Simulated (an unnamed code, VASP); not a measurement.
## One calculation of CdS, two programs

```
CELL_PARAMETERS angstrom
0.00000 2.91650 2.91650
2.91650 0.00000 2.91650
2.91650 2.91650 0.00000
ATOMIC_POSITIONS crystal
Cd 0.00000 0.00000 0.00000
S 0.75000 0.75000 0.75000
```

Alike in both runs: task single point; functional PBE-based screened hybrid with a share of 0.4 of exact exchange and HFSCREEN = 0.2; k mesh 4 × 4 × 4; occupations fermi-dirac, width 0.05 eV; no spin polarisation.

|  | VASP | unnamed code |
| --- | --- | --- |
| version | VASP 6.6.1 | unnamed code |
| potentials or method | VASP PAW PBE potentials, release 64 (Cd, S) | unnamed-code PAW |
| plane-wave cutoff (eV) | 520 | 420 |
| valence electrons in the cell | 18 | 26 |

```csv
,VASP,unnamed code,unnamed code less VASP
gap on the k mesh at the Fermi level (eV),2.88,2.88,-0.005
least direct gap on the mesh (eV),2.88,2.88,-0.005
pressure (GPa),1.5,1.3,-0.28
```

VASP's potentials were made for PBE, not for PBE-based screened hybrid. VASP's potentials hold 18 valence electrons a cell and the unnamed code's 26, so a difference there can come from the potentials and not from the codes.

The k mesh is coarse, so the values compare programs but aren't converged.

Run times:

- unnamed code: 8 s of wall time on 2 threads of an Intel Xeon 6975P-C (Granite Rapids), started by `dft run input.yaml --threads 2 --pin off --max-ram 5632MiB --backend cpu --events-out ev --progress --plain --runs-dir out`.

Each time is that of a single run on a shared host, so it is rough. A time includes anything else that the run computed. The unnamed code was a development build. These times show the scale of the cost.
